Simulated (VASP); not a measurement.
# IrS (Fm-3m) in VASP: notebook

Runs on IrS. Level: PBEsol. Tasks: relaxation of cell and atoms.

Everything below comes from runs of VASP 6.6.1. Logs are shortened: lines on timing, memory, paths and dates and some standing lists are left out, and cuts for length are marked.

## (1) The cell of the first run

The structure is cubic, space group Fm-3m (No. 225). The conventional cell has a = 5.344 Å, b = 5.344 Å, c = 5.344 Å, α = 90.00°, β = 90.00°, γ = 90.00°. Ir (site symmetry m-3m) has 6 S at 2.67 Å within 3.5 Å. S (site symmetry m-3m) has 6 Ir at 2.67 Å within 3.5 Å.

## (2) Relaxation of cell and atoms, PBEsol, target pressure 10 GPa, at which the enthalpy is minimised

INCAR reads:

```
  ALGO = Normal
  EDIFF = 1E-7
  EDIFFG = -0.01
  ENCUT = 500
  GGA = PS
  GGA_COMPAT = F
  IBRION = 2
  ISIF = 3
  ISMEAR = -1
  LASPH = T
  LCHARG = F
  LREAL = F
  LWAVE = F
  NELM = 120
  NELMIN = 4
  NSW = 60
  PREC = Accurate
  PSTRESS = 100.0
  SIGMA = 0.05
```

KPOINTS reads:

```
k-points
0
Gamma
  9 9 9
```

POSCAR reads:

```
IrS
1.0
    0.0000000000      2.6721059400      2.6721059400
    2.6721059400      0.0000000000      2.6721059400
    2.6721059400      2.6721059400      0.0000000000
Ir S
1 1
Direct
    0.0000000000      0.0000000000      0.0000000000
    0.5000000000      0.5000000000      0.5000000000
```

Potentials or basis: VASP PAW PBE potentials, release 64 (Ir, S).

Started as:

```sh
$ cat potpaw_PBE.64/Ir/POTCAR potpaw_PBE.64/S/POTCAR > POTCAR
$ mpirun -np 1 vasp_std > vasp.out
```

OUTCAR:

```text
EDIFF = 1E-7
   EDIFFG = -0.01
   ENCUT = 500
   GGA = PS
   IBRION = 2
   ISIF = 3
   ISMEAR = -1
   LASPH = T
   LREAL = F
   NELM = 120
   NELMIN = 4
   NSW = 60
   PREC = Accurate
   PSTRESS = 100.0

 ion  position               nearest neighbor table
   1  0.000  0.000  0.000-   2 2.67   2 2.67   2 2.67   2 2.67   2 2.67   2 2.67
   2  0.500  0.500  0.500-   1 2.67   1 2.67   1 2.67   1 2.67   1 2.67   1 2.67

  LATTYP: Found a face centered cubic cell.
 ALAT       =     5.3442118800

  Lattice vectors:

 A1 = (   0.0000000000,   2.6721059400,   2.6721059400)
 A2 = (   2.6721059400,   0.0000000000,   2.6721059400)
 A3 = (   2.6721059400,   2.6721059400,   0.0000000000)

Analysis of symmetry for initial positions (statically):
=====================================================================
 Subroutine PRICEL returns:
 Original cell was already a primitive cell.

 Routine SETGRP: Setting up the symmetry group for a
 face centered cubic supercell.

 Subroutine GETGRP returns: Found 48 space group operations
 (whereof 48 operations were pure point group operations)
 out of a pool of 48 trial point group operations.

The static configuration has the point symmetry O_h .

Analysis of symmetry for dynamics (positions and initial velocities):
=====================================================================
 Subroutine PRICEL returns:
 Original cell was already a primitive cell.

 Routine SETGRP: Setting up the symmetry group for a
 face centered cubic supercell.

 Subroutine GETGRP returns: Found 48 space group operations
 (whereof 48 operations were pure point group operations)
 out of a pool of 48 trial point group operations.

The dynamic configuration has the point symmetry O_h .

 Subroutine INISYM returns: Found 48 space group operations
 (whereof 48 operations are pure point group operations),
 and found     1 'primitive' translations

----------------------------------------------------------------------------------------

                                     Primitive cell

  volume of cell :      38.1585

  direct lattice vectors                    reciprocal lattice vectors
     0.000000000  2.672105940  2.672105940    -0.187118330  0.187118330  0.187118330
     2.672105940  0.000000000  2.672105940     0.187118330 -0.187118330  0.187118330
     2.672105940  2.672105940  0.000000000     0.187118330  0.187118330 -0.187118330

  length of vectors
     3.778928460  3.778928460  3.778928460     0.324098454  0.324098454  0.324098454

  position of ions in fractional coordinates (direct lattice)
     0.000000000  0.000000000  0.000000000
     0.500000000  0.500000000  0.500000000

  ion indices of the primitive-cell ions
   primitive index   ion index
                 1           1
                 2           2

----------------------------------------------------------------------------------------

 KPOINTS: k-points

Automatic generation of k-mesh.
 Grid dimensions read from file:
 generate k-points for:    9    9    9

 Generating k-lattice:

  Cartesian coordinates                     Fractional coordinates (reciprocal lattice)
    -0.020790926  0.020790926  0.020790926     0.111111111  0.000000000  0.000000000
     0.020790926 -0.020790926  0.020790926     0.000000000  0.111111111  0.000000000
     0.020790926  0.020790926 -0.020790926     0.000000000  0.000000000  0.111111111

  Length of vectors
     0.036010939  0.036010939  0.036010939

  Shift w.r.t. Gamma in fractional coordinates (k-lattice)
     0.000000000  0.000000000  0.000000000

 Subroutine IBZKPT returns following result:
 ===========================================

 Found     35 irreducible k-points:

 Following reciprocal coordinates:
            Coordinates               Weight
  0.000000  0.000000  0.000000      1.000000
  0.111111  0.000000  0.000000      8.000000
  0.222222  0.000000  0.000000      8.000000
  0.333333  0.000000  0.000000      8.000000
  0.444444  0.000000  0.000000      8.000000
  0.111111  0.111111  0.000000      6.000000
[... 16 lines left out ...]
 -0.333333  0.333333  0.000000     12.000000
  0.444444  0.444444  0.000000      6.000000
 [... further k-points ...]
   k-points           NKPTS =     35   k-points in BZ     NKDIM =     35   number of bands    NBANDS=     11
   number of dos      NEDOS =    301   number of ions     NIONS =      2
   total plane-waves  NPLWV =  21952
   dimension x,y,z NGX =    28 NGY =   28 NGZ =   28
   dimension x,y,z NGXF=    56 NGYF=   56 NGZF=   56
   ions per type =               1   1
   NGX,Y,Z   is equivalent  to a cutoff of  12.32, 12.32, 12.32 a.u.
   NGXF,Y,Z  is equivalent  to a cutoff of  24.64, 24.64, 24.64 a.u.
 SYSTEM =  unknown system
   PREC   = accura    normal or accurate (medium, high low for compatibility)
   ISTART =      0    job   : 0-new  1-cont  2-samecut
   ICHARG =      2    charge: 1-file 2-atom 10-const
   ISPIN  =      1    spin polarized calculation?
   LNONCOLLINEAR =      F non collinear calculations
   LSORBIT =      F    spin-orbit coupling
   LASPH  =      T    aspherical Exc in radial PAW
   ENCUT  =  500.0 eV  36.75 Ry    6.06 a.u.   6.89  6.89  6.89*2*pi/ulx,y,z
   NELM   =    120;   NELMIN=  4; NELMDL= -5     # of ELM steps
   EDIFF  = 0.1E-06   stopping-criterion for ELM
   LREAL  =      F    real-space projection
   EDIFFG = -.1E-01   stopping-criterion for IOM
   NSW    =     60    number of steps for IOM
   IBRION =      2    ionic relax: 0-MD 1-quasi-New 2-CG
   NFREE  =      1    steps in history (QN), initial steepest desc. (CG)
   ISIF   =      3    stress and relaxation
   ISYM   =      2    0-nonsym 1-usesym 2-fastsym
   POTIM  = 0.5000    time-step for ionic-motion
   TEBEG  =    0.0;   TEEND  =   0.0 temperature during run
   PSTRESS=  100.0 pullay stress
   NELECT =      15.0000    total number of electrons
   NUPDOWN=      -1.0000    fix difference up-down
   EMIN   =  10.00;   EMAX   =-10.00  energy-range for DOS
   EFERMI =   0.00;   METHOD = LEGACY
   ISMEAR =    -1;   SIGMA  =   0.05  broadening in eV -4-tet -1-fermi 0-gaus
   EFERMI_NEDOS =   21; number of points for ismear=-14 and -15
   IALGO  =     38    algorithm
   IMIX   =      4    mixing-type and parameters
     AMIX     =   0.40;   BMIX     =  1.00
     AMIX_MAG =   1.60;   BMIX_MAG =  1.00
  volume/ion in A,a.u.               =      19.08       128.75
  Fermi-wavevector in a.u.,A,eV,Ry     =   1.199246  2.266246 19.567773  1.438191
  Thomas-Fermi vector in A             =   2.335114
   LORBIT       =      0    0 simple, 1 ext, 2 COOP (PROOUT), +10 PAW based schemes
   GGA     = PS    functional components
   LHFCALC =     F    Hartree Fock is set to
   AEXX    =    0.0000 exact exchange contribution
   IVDW    =     0    specifies the selected vdW correction
   LEPSILON=     F    determine dielectric tensor
   LRPA    =     F    only Hartree local field effects (RPA)
 conjugate gradient relaxation of ions
 non-spin polarized calculation
  energy-cutoff  :      500.00
  volume of cell :       38.16
 maximum number of plane-waves:       981
   NGX = 13   NGY = 13   NGZ = 13

--------------------------------------- Ionic step        1  -------------------------------------------

 number of electron      15.0000002 magnetization

 Free energy of the ion-electron system (eV)
  ---------------------------------------------------
  ext. energy  EPLUGINS =         0.00000000
  ---------------------------------------------------
  free energy    TOTEN  =       -12.42896023 eV

  energy without entropy =      -12.41345340  energy(sigma->0) =      -12.42120681

------------------------ aborting loop because EDIFF is reached ----------------------------------------

  FORCE on cell =-STRESS in cart. coord.  units (eV):
  Direction    XX          YY          ZZ          XY          YZ          ZX
  --------------------------------------------------------------------------------------
  -------------------------------------------------------------------------------------
  Total       -6.8860822     -6.8860822     -6.8860822     -0.0000000     -0.0000000      0.0000000
  in kB     -289.1290804   -289.1290804   -289.1290804     -0.0000000     -0.0000000      0.0000000
  external PRESSURE =    -389.1290804 kB  Pullay stress =     100.0000000 kB
[... 23 lines left out ...]
  enthalpy is  TOTEN    =       -10.0472965656 eV   P V=        2.3816636627

--------------------------------------- Ionic step        2  -------------------------------------------

 number of electron      15.0000000 magnetization

 E-fermi :  18.8790     XC(G=0): -15.3904

 val. band max:       18.8747225673   @ k =   0.3333   0.2222   0.0000
 cond. band min:      18.8996500181   @ k =  -0.4444   0.3333   0.0000
 fundamental gap:      0.0249274508
 Fermi energy:        18.8790005997

 k-point     1 :       0.0000    0.0000    0.0000
  band No.  band energies     occupation
      1      -3.4662      2.00000
      2      11.2768      2.00000
      3      11.2768      2.00000
      4      11.2768      2.00000
      5      11.9571      2.00000
      6      11.9571      2.00000
      7      15.5546      2.00000
      8      15.5546      2.00000
      9      15.5546      2.00000
     10      26.6612      0.00000
     11      27.4527      0.00000
[... 309 lines left out ...]
 k-point    24 :       0.4444    0.4444    0.0000
  band No.  band energies     occupation
      1      -0.6277      2.00000
      2       8.0725      2.00000
      3       8.1975      2.00000
      4      12.7423      2.00000
      5      12.7423      2.00000
      6      13.7830      2.00000
      7      17.4777      2.00000
      8      17.4777      2.00000
      9      19.1157      0.01743
     10      24.6465      0.00000
     11      33.2570      0.00000

 [... further k-points ...]
[... 5 lines left out ...]
  --------------------------------------------------------------------------------------
  -------------------------------------------------------------------------------------
  Total       38.6357877     38.6357877     38.6357877      0.0000000      0.0000000     -0.0000000
  in kB     3465.5279982   3465.5279982   3465.5279982      0.0000000      0.0000000     -0.0000000
  external PRESSURE =    3365.5279982 kB  Pullay stress =     100.0000000 kB
[... 55 lines left out ...]
  FREE ENERGIE OF THE ION-ELECTRON SYSTEM (eV)
  ---------------------------------------------------
  free  energy   TOTEN  =       -13.4946535301 eV

  energy  without entropy=      -13.4848192587  energy(sigma->0) =      -13.48973639

  enthalpy is  TOTEN    =       -11.6780074961 eV   P V=        1.8166460340

[... ionic steps 4 to 13 ...]

--------------------------------------- Ionic step       14  -------------------------------------------

 number of electron      14.9999999 magnetization

------------------------ aborting loop because EDIFF is reached ----------------------------------------

  FORCE on cell =-STRESS in cart. coord.  units (eV):
  Direction    XX          YY          ZZ          XY          YZ          ZX
  --------------------------------------------------------------------------------------
  -------------------------------------------------------------------------------------
  Total        1.7074700      1.7074700      1.7074700      0.0000000      0.0000000      0.0000000
  in kB       97.6969215     97.6969215     97.6969215      0.0000000      0.0000000      0.0000000
  external PRESSURE =      -2.3030785 kB  Pullay stress =     100.0000000 kB
[... 61 lines left out ...]
  enthalpy is  TOTEN    =       -11.7124933620 eV   P V=        1.7424036275

--------------------------------------- Ionic step       16  -------------------------------------------

 number of electron      14.9999999 magnetization

 Free energy of the ion-electron system (eV)
  ---------------------------------------------------
  ext. energy  EPLUGINS =         0.00000000
  ---------------------------------------------------
  free energy    TOTEN  =       -13.45878557 eV

  energy without entropy =      -13.45004248  energy(sigma->0) =      -13.45441402

 E-fermi :   9.9168     XC(G=0): -12.8744

 val. band max:        9.8679765137   @ k =  -0.4444   0.3333   0.1111
 cond. band min:       9.9747015726   @ k =  -0.3333   0.4444   0.1111
 fundamental gap:      0.1067250588
 Fermi energy:         9.9167681301

 k-point     1 :       0.0000    0.0000    0.0000
  band No.  band energies     occupation
      1      -6.9969      2.00000
      2       6.4429      2.00000
      3       6.4429      2.00000
      4       6.4429      2.00000
      5       6.5617      2.00000
      6       6.5617      2.00000
      7       7.4743      2.00000
      8       7.4743      2.00000
      9       7.4743      2.00000
     10      13.1530      0.00000
     11      19.9706      0.00000
[... 309 lines left out ...]
 k-point    24 :       0.4444    0.4444    0.0000
  band No.  band energies     occupation
      1      -5.1672      2.00000
      2       2.6232      2.00000
      3       4.8217      2.00000
      4       5.6500      2.00000
      5       5.6500      2.00000
      6       7.4582      2.00000
      7       9.2676      2.00000
      8       9.2676      2.00000
      9      10.1570      0.01626
     10      11.6987      0.00000
     11      20.5824      0.00000

 [... further k-points ...]
[... 5 lines left out ...]
  --------------------------------------------------------------------------------------
  -------------------------------------------------------------------------------------
  Total        1.7461610      1.7461610      1.7461610     -0.0000000     -0.0000000      0.0000000
  in kB       99.9985381     99.9985381     99.9985381     -0.0000000     -0.0000000      0.0000000
  external PRESSURE =      -0.0014619 kB  Pullay stress =     100.0000000 kB
[... 17 lines left out ...]
  FREE ENERGIE OF THE ION-ELECTRON SYSTEM (eV)
  ---------------------------------------------------
  free  energy   TOTEN  =       -13.4587855681 eV

  energy  without entropy=      -13.4500424758  energy(sigma->0) =      -13.45441402

  enthalpy is  TOTEN    =       -11.7125990162 eV   P V=        1.7461865519

 reached required accuracy - stopping structural energy minimisation
```

Wall time 78 s (1 thread of AMD EPYC 9R45 (Zen 5), shared host); peak memory 0.15 GiB.

Results:

* Free energy: -13.4588 eV
* Relaxed volume: 13.99 Å³/atom
* Relaxed cell: a = 3.408 Å, b = 3.408 Å, c = 3.408 Å, α = 60.00°, β = 60.00°, γ = 60.00°
* Space group after relaxing (to 0.1 Å): Fm-3m (No. 225)
* Energy change on relaxing (the run minimises the enthalpy): -514.9 meV/atom
* Ionic steps: 16
* Pressure after relaxing: 10.0 GPa
* Band gap on the k mesh: zero (an odd number of electrons rules out a gap without spin polarisation)

Step by step:
```
step  energy change (eV)  largest force (eV/Å)  pressure (GPa)  volume (Å³)
   1              0.0000                0.0000          -28.91        38.16
   2              6.5921                0.0000          346.55        17.86
   3             -1.0657                0.0000            0.56        29.11
   4             -1.0559                0.0000            5.04        28.54
   5             -1.0284                0.0000           10.21        27.95
   6             -1.0391                0.0000            8.52        28.14
   7             -1.0384                0.0000            8.63        28.12
   8             -1.0362                0.0000            9.00        28.09
   9             -1.0362                0.0000            9.01        28.08
  10             -1.0360                0.0000            9.03        28.08
  11             -1.0357                0.0000            9.08        28.08
  12             -1.0351                0.0000            9.18        28.07
  13             -1.0339                0.0000            9.37        28.04
  14             -1.0313                0.0000            9.77        28.00
  15             -1.0259                0.0000           10.57        27.92
  16             -1.0298                0.0000           10.00        27.98
```

Final structure:
```
Ir S
1.0
     0.00000    2.40948    2.40948
     2.40948    0.00000    2.40948
     2.40948    2.40948    0.00000
Ir S
1 1
Direct
  0.00000 0.00000 0.00000
  0.50000 0.50000 0.50000
```

Caveat: the cell is relaxed towards a set pressure, so the run minimises the enthalpy, not the energy; the volume moved by over 15 % at a fixed basis, so the end points are rough; the PAW data sets were made with another functional, which shifts forces and pressure a little; spin-orbit coupling is left out, which moves the levels of the heavy elements.

## (3) Relaxation of cell and atoms, PBEsol, target pressure 20 GPa, at which the enthalpy is minimised

INCAR reads:

```
  ALGO = Normal
  EDIFF = 1E-7
  EDIFFG = -0.01
  ENCUT = 500
  GGA = PS
  GGA_COMPAT = False
  IBRION = 2
  ISIF = 3
  ISMEAR = -1
  LASPH = True
  LCHARG = False
  LREAL = False
  LWAVE = False
  NELM = 120
  NELMIN = 4
  NSW = 60
  PREC = Accurate
  PSTRESS = 200.0
  SIGMA = 0.05
```

KPOINTS is that of step 2.

POSCAR is that of step 2.

Potentials or basis: VASP PAW PBE potentials, release 64 (Ir, S).

Started as:

```sh
$ cat potpaw_PBE.64/Ir/POTCAR potpaw_PBE.64/S/POTCAR > POTCAR
$ mpirun -np 1 vasp_std > vasp.out
```

It took 64 s on 1 thread of AMD EPYC 9R45 (Zen 5), shared host; peak memory 0.16 GiB.

The run converged. Its results:

```yaml
Free_energy: -13.3696 eV
Relaxed_volume: 13.51 Å³/atom
Relaxed_cell: a = 3.368 Å, b = 3.368 Å, c = 3.368 Å, α = 60.00°, β = 60.00°, γ = 60.00°
Space_group_after_relaxing_to_0.1_Å: Fm-3m (No. 225)
Energy_change_on_relaxing_the_run_minimises_the_enthalpy: -470.3 meV/atom
Ionic_steps: 10
Pressure_after_relaxing: 20.0 GPa
Band_gap_on_the_k_mesh: zero (an odd number of electrons rules out a gap without spin polarisation)
```

Step by step:
| step | energy change (eV) | largest force (eV/Å) | pressure (GPa) | volume (Å³) |
| --- | --- | --- | --- | --- |
| 1 | 0.0000 | 0.0000 | -28.91 | 38.16 |
| 2 | 19.5346 | 0.0000 | 861.69 | 14.18 |
| 3 | -0.6811 | 0.0000 | -22.03 | 33.97 |
| 4 | -0.9772 | 0.0000 | -12.49 | 31.30 |
| 5 | -0.7152 | 0.0000 | 36.89 | 25.73 |
| 6 | -0.9754 | 0.0000 | 16.62 | 27.32 |
| 7 | -0.9432 | 0.0000 | 19.76 | 27.03 |
| 8 | -0.9176 | 0.0000 | 22.05 | 26.84 |
| 9 | -0.9864 | 0.0000 | 15.45 | 27.43 |
| 10 | -0.9407 | 0.0000 | 19.99 | 27.01 |

Final structure:
```yaml
crystal:
  lattice:
    - [0.00000, 2.38150, 2.38150]
    - [2.38150, 0.00000, 2.38150]
    - [2.38150, 2.38150, 0.00000]
  atoms:
    - { symbol: Ir, position: [0.00000, 0.00000, 0.00000] }
    - { symbol: S, position: [0.50000, 0.50000, 0.50000] }
```

Levels at points of the mesh, in eV from the Fermi level:
| k point | band 6 | band 7 | band 8 | band 9 | band 10 | band 11 |
| --- | --- | --- | --- | --- | --- | --- |
| (0.00, 0.00, 0.00) | -3.57 | -2.51 | -2.51 | -2.51 | 3.56 | 9.94 |

Caveat: the cell is relaxed towards a set pressure, so the run minimises the enthalpy, not the energy; the volume moved by over 15 % at a fixed basis, so the end points are rough; the PAW data sets were made with another functional, which shifts forces and pressure a little; spin-orbit coupling is left out, which moves the levels of the heavy elements.

[end of part 1 of 2]

The gap in the log of VASP goes by the Fermi energy; the results here count the filled bands.